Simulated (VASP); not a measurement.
# Sc3AlP: relaxation of cell and atoms with PBE

Crystal: Sc3AlP.

```
Sc Al P
1.0
     4.85495    0.00000    0.00000
     0.00000    4.85495    0.00000
     0.00000    0.00000    4.85495
Sc Al P
3 1 1
Direct
  0.00000 0.50000 0.50000
  0.50000 0.00000 0.50000
  0.50000 0.50000 0.00000
  0.00000 0.00000 0.00000
  0.50000 0.50000 0.50000
```

The cell was generated, and may not be a known phase.

- Program: VASP 6.6.1
- Task: relaxation of cell and atoms
- Functional: PBE
- Potentials or basis: VASP PAW PBE potentials, release 64 (Sc_sv, Al, P)
- Cutoff: 600 eV
- k mesh: 8 × 8 × 8
- Occupations: gaussian, width 0.1 eV
- Spin: no spin polarisation
- Dipole correction: no
- Further INCAR settings: ALGO = Normal; EDIFF = 1e-07; IBRION = 2; EDIFFG = -0.01; NSW = 100; ISIF = 3

```yaml
Relaxed_volume: 23.00 Å³/atom
Relaxed_cell: a = 4.863 Å, b = 4.863 Å, c = 4.863 Å, α = 90.00°, β = 90.00°, γ = 90.00°
Space_group_after_relaxing_to_0.1_Å: Pm-3m (No. 221)
Energy_gained_by_relaxing: 0.1 meV/atom
Ionic_steps: 3
Pressure_after_relaxing: 0.0 GPa
Band_gap_on_the_k_mesh: zero (an odd number of electrons rules out a gap without spin polarisation)
```

Step by step:
| step | energy change (eV) | largest force (eV/Å) | pressure (GPa) | volume (Å³) |
| --- | --- | --- | --- | --- |
| 1 | 0.0000 | 0.0000 | 0.37 | 114.43 |
| 2 | -0.0005 | 0.0000 | -0.18 | 115.30 |
| 3 | -0.0006 | 0.0000 | 0.00 | 115.00 |

Final structure:
```yaml
crystal:
  lattice:
    - [4.86296, 0.00000, 0.00000]
    - [0.00000, 4.86296, 0.00000]
    - [0.00000, 0.00000, 4.86296]
  atoms:
    - { symbol: Sc, position: [0.00000, 0.50000, 0.50000] }
    - { symbol: Sc, position: [0.50000, 0.00000, 0.50000] }
    - { symbol: Sc, position: [0.50000, 0.50000, 0.00000] }
    - { symbol: Al, position: [0.00000, 0.00000, 0.00000] }
    - { symbol: P, position: [0.50000, 0.50000, 0.50000] }
```

Levels at points of the mesh, in eV from the Fermi level:
| k point | band 16 | band 17 | band 18 | band 19 | band 20 | band 21 | band 22 | band 23 | band 24 |
| --- | --- | --- | --- | --- | --- | --- | --- | --- | --- |
| (0.00, 0.00, 0.00) | -2.43 | -2.43 | -0.64 | -0.64 | -0.64 | -0.44 | -0.44 | 1.70 | 1.70 |
| (0.50, 0.00, 0.00) | -2.72 | -2.72 | -2.36 | -0.72 | -0.72 | -0.36 | 0.50 | 1.37 | 1.56 |
| (0.50, 0.50, 0.00) | -4.23 | -3.05 | -1.24 | -1.24 | -0.42 | 0.41 | 0.41 | 1.21 | 1.27 |
| (0.50, 0.50, 0.50) | -4.71 | -4.04 | -1.10 | -1.10 | -1.10 | 0.82 | 0.82 | 0.82 | 1.31 |

Run time: 2.5 min on 1 thread of Intel(R) Xeon(R) 6975P-C (Granite Rapids), on a shared host, peak memory 0.32 GiB.
